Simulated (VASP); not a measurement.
Here is a VASP 6.6.1 calculation.

The input INCAR:

```
SYSTEM = LiH
  PREC = Accurate
  ENCUT = 1230
  EDIFF = 1E-7
  ISMEAR = -1
  SIGMA = 0.02
  LREAL = .FALSE.
  LASPH = .TRUE.
  NELM = 120
  ALGO = Normal
  ISIF = 3
  LWAVE = .FALSE.
  LCHARG = .FALSE.
  GGA = PE
  IBRION = 2
  NSW = 80
  EDIFFG = -0.005
  GGA_COMPAT = .FALSE.
  NELMIN = 4
```

The input KPOINTS:

```
Automatic mesh
0
G
  12 12 8
  0 0 0
```

Contents of POSCAR:

```
LiH
1.0
    2.5614742019      0.0000000000      0.0000000000
   -1.2807371010      2.2183017300      0.0000000000
    0.0000000000      0.0000000000      3.2016726000
Li H
2 2
Direct
    0.3333333333      0.6666666667      0.2500000000
    0.6666666667      0.3333333333      0.7500000000
    0.6666666667      0.3333333333      0.2500000000
    0.3333333333      0.6666666667      0.7500000000
```

Potentials or basis: VASP PAW PBE potentials, release 64 (Li_sv, H_h).

Command:

```console
$ cat potpaw_PBE.64/Li_sv/POTCAR potpaw_PBE.64/H_h/POTCAR > POTCAR
$ mpirun -np 1 vasp_std > vasp.out
```

Task: Predict the space group after relaxing (to 0.1 Å).

Result: P6_3/mmc (No. 194).

Task: Predict the relaxed volume.

Result: 9.23 Å³/atom.

Step by step:
```csv
step,energy change (eV),largest force (eV/Å),pressure (GPa),volume (Å³)
1,0.0000,0.0000,71.29,18.19
2,-1.6786,0.0000,27.32,24.06
3,-2.3755,0.0000,6.93,31.27
4,-2.4765,0.0000,1.56,35.29
5,-2.4843,0.0000,0.06,36.87
6,-2.4839,0.0000,-0.33,37.34
7,-2.4842,0.0000,-0.21,37.19
8,-2.4844,0.0000,0.09,36.83
9,-2.4844,0.0000,0.03,36.91
```

Caveat: the volume moved by over 15 % at a fixed basis, so the end points are rough.

Cost: the PBE cell relaxation behind this (4 atoms in its input) needed 6 min of wall time on one MPI rank of Intel Xeon Platinum 8259CL (Skylake/Cascade Lake). The host was shared with other jobs.
